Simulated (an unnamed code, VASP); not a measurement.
One calculation of HfBe2Si2, two programs

INCAR

```
SYSTEM = HfBe2Si2
PREC = Accurate
ENCUT = 520
EDIFF = 1E-6
ISMEAR = 0
SIGMA = 0.1
LREAL = .False.
LASPH = .True.
NELM = 60
ALGO = Normal
ISIF = 2
LWAVE = .False.
LCHARG = .True.
GGA = PE
LELF = .True.
LVHAR = .True.
NBANDS = 19
```

Contents of KPOINTS:

```
regular mesh
0
Gamma
  6 6 4
  0 0 0
```

The input POSCAR:

```
HfBe2Si2
1.0
    3.9910483100      0.0000000000      0.0000000000
   -1.9955241600      3.4563492300      0.0000000000
    0.0000000000      0.0000000000      5.6079508800
Hf Be Si
1 2 2
Direct
    0.0000000000      0.0000000000      0.5000000000
    0.3333333300      0.6666666700      0.5000000000
    0.6666666700      0.3333333300      0.5000000000
    0.3333333300      0.6666666700      0.0000000000
    0.6666666700      0.3333333300      0.0000000000
```

Input for the unnamed code:

```yaml
crystal:
  lattice:
    - [3.99104831, 0.0, 0.0]
    - [-1.99552416, 3.45634923, 0.0]
    - [0.0, 0.0, 5.60795088]
  atoms:
    - { symbol: Hf, position: [0.0, 0.0, 0.5] }
    - { symbol: Be, position: [0.33333333, 0.66666667, 0.5] }
    - { symbol: Be, position: [0.66666667, 0.33333333, 0.5] }
    - { symbol: Si, position: [0.33333333, 0.66666667, 0.0] }
    - { symbol: Si, position: [0.66666667, 0.33333333, 0.0] }
basis:
  ecutwfc: 420
kpoints:
  mp_grid: { grid: [6, 6, 4] }
hamiltonian:
  xc: pbe
scf:
  occupations: { method: gaussian, width: 0.1 }
  lower_state_search: "off"
output:
  forces: true
  stress: true
  eigenvalues: true
```

Alike in both runs: task single point; functional PBE; k mesh 6 × 6 × 4; occupations gaussian, width 0.1 eV; no spin polarisation.

```csv
,VASP,unnamed code
version,VASP 6.6.1,unnamed code
potentials or method,"VASP PAW PBE potentials, release 64 (Hf_pv, Be, Si)","scalar-relativistic, plane waves, PAW"
plane-wave cutoff (eV),520,420
valence electrons in the cell,22,38
```

VASP gave:

| Quantity | Value |
| --- | --- |
| gap on the k mesh at the Fermi level (eV) | none |
| pressure (GPa) | 9.5 |
| traceless stress, the component that is largest in VASP (GPa) | -14.63 |

Problem. What did the unnamed code give for the same quantities?

Solution. gap on the k mesh at the Fermi level (eV): none; pressure (GPa): 9.6; traceless stress, the component that is largest in VASP (GPa): -14.56.

A gap of «none» marks a metal or a gap that the smearing closes. VASP's potentials hold 22 valence electrons a cell and the unnamed code's 38, so a difference there can come from the potentials and not from the codes.

Spin-orbit coupling is off throughout.

Time and hardware:

|  | unnamed code | VASP |
| --- | --- | --- |
| wall time | 2.6 s | not given |
| run on | 1 thread | 1 core |
| processor | Arm Neoverse V1 | Intel Xeon 8259CL |
| launch command | `dft run input.yaml --threads 1 --pin off --max-ram 2560MiB --backend cpu --events-out ev --progress --plain --runs-dir out` | `mpirun -np 1 vasp_std > vasp.out` |

Each run was timed once on a host shared with other jobs, which can slow it. A run may also have computed things that aren't shown. The unnamed code was a development build.
